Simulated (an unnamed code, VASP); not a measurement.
**Tl in VASP and in the unnamed code**

```
Tl
1.0
    -2.03805    2.03805    1.94100
     2.03805   -2.03805    1.94100
     2.03805    2.03805   -1.94100
Tl
1
Direct
  0.00000 0.00000 0.00000
```

Change from the starting cell: strain +0.050 along x and y, +0.000 along z, atoms carried along.

Alike in both runs: task single point; functional PBEsol; k mesh 18 × 18 × 18; occupations gaussian, width 0.15 eV; no spin polarisation.

```csv
,VASP,unnamed code
version,VASP 6.6.1,unnamed code
potentials or method,"VASP PAW PBE potentials, release 64 (Tl_d)","scalar-relativistic, plane waves, PAW"
plane-wave cutoff (eV),520,420
valence electrons in the cell,13,13
```

|  | VASP | unnamed code | unnamed code less VASP |
| --- | --- | --- | --- |
| gap on the k mesh at the Fermi level (eV) | none | none | - |
| pressure (GPa) | -3.2 | -3.2 | +0.04 |
| traceless stress, the component that is largest in VASP (GPa) | 0.13 | 0.13 | 0.000 |

VASP's potentials were made for PBE, not for PBEsol. A gap of «none» marks a metal or a gap that the smearing closes.

Neither program's run includes spin-orbit coupling.

How long it took:

- unnamed code: 5.9 s of wall time on 1 thread of an Arm Neoverse V2, started by `dft run input.yaml --threads 1 --pin off --max-ram 2560MiB --backend cpu --events-out ev --progress --plain --runs-dir out`.

Each time is that of a single run on a shared host, so it is rough. A run may also have computed things that aren't shown. The unnamed code was a development build.
